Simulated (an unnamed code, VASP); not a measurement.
Two plane-wave programs on BN

```
B N
1.0
     1.81300   -1.81300    0.00000
     1.81300    0.00000   -1.81300
     8.15850    6.79875    6.79875
B N
6 6
Direct
  0.65105 0.65105 0.06247
  0.77605 0.77605 0.89580
  0.27605 0.27605 0.22913
  0.52605 0.52605 0.56247
  0.90105 0.90105 0.39580
  0.15105 0.15105 0.72913
  0.55730 0.55730 0.43747
  0.93230 0.93230 0.27080
  0.18230 0.18230 0.60413
  0.43230 0.43230 0.93747
  0.80730 0.80730 0.77080
  0.30730 0.30730 0.10413
```

Alike in both runs: task single point; functional r2SCAN; k mesh 10 × 10 × 2; occupations gaussian, width 0.05 eV; no spin polarisation.

|  | VASP | unnamed code |
| --- | --- | --- |
| version | VASP 6.6.1 | unnamed code |
| potentials or method | VASP PAW PBE potentials, release 64 (B, N) | scalar-relativistic, plane waves, PAW |
| plane-wave cutoff (eV) | 520 | 500 |
| valence electrons in the cell | 48 | 48 |

The unnamed code gave:

```
gap on the k mesh at the Fermi level (eV)                     : 2.73
least direct gap on the mesh (eV)                             : 3.57
pressure (GPa)                                                : -1.8
traceless stress, the component that is largest in VASP (GPa) : -20.00
rms of the force components (eV/Å)                            : 1.056
```

Question: What did VASP give for the same quantities?

Answer: gap on the k mesh at the Fermi level (eV): 2.72; least direct gap on the mesh (eV): 3.56; pressure (GPa): -0.8; traceless stress, the component that is largest in VASP (GPa): -19.99; rms of the force components (eV/Å): 1.051.

VASP's potentials were made for PBE, not for r2SCAN. Atom by atom the forces differ by 0.007 eV/Å (rms over components).

How long it took:

- unnamed code: 35 s of wall time on 2 threads of an Intel Xeon at 2.5 GHz (Skylake/Cascade Lake), started by `dft run input.yaml --threads 2 --pin off --max-ram 5120MiB --backend cpu --events-out ev --progress --plain --runs-dir out`.

Each time is that of a single run on a host shared with other jobs, which can slow it. A run may also have computed things that aren't shown. The unnamed code was a development build. These times show the scale of the cost.
